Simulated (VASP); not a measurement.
The system is P.

```
P
1.0
     1.65383   -5.49841    0.00000
     1.65383    5.49841    0.00000
     0.00000    0.00000    4.54689
P
4
Direct
  0.09551 0.90449 0.91181
  0.59551 0.40449 0.58819
  0.90449 0.09551 0.08819
  0.40449 0.59551 0.41181
```

Base run:

- Program: VASP 6.6.1
- Functional: r2SCAN
- Potentials or basis: VASP PAW PBE potentials, release 64 (P)
- Cutoff: 520 eV
- k mesh: 10 × 10 × 7
- Occupations: fermi-dirac, width 0.6 eV
- Spin: no spin polarisation

Its results: band gap on the k mesh 0.29 eV; pressure -0.3 GPa; largest force 0.099 eV/Å.

The run is repeated on the same cell with these changes: occupations from fermi-dirac, width 0.6 eV to methfessel-paxton, width 0.2 eV. What comes out?

Band gap on the k mesh 0.29 eV; pressure -0.7 GPa; largest force 0.100 eV/Å.

Caveats: the PAW data sets were made with another functional, which shifts forces and pressure a little; the smearing spreads over this small gap (at least some runs); so wide a smearing shifts energies and pressures (at least some runs).

A k mesh can miss the band edges.

Cost: of two timed runs behind this (r2SCAN single point; inputs of 4 atoms), the shorter took 15 min of wall time and the longer 16 min, on one MPI rank of Intel Xeon 6975P-C (Granite Rapids). Launch command: `mpirun -np 1 vasp_std > vasp.out`. The hosts were shared, so the times are rough.
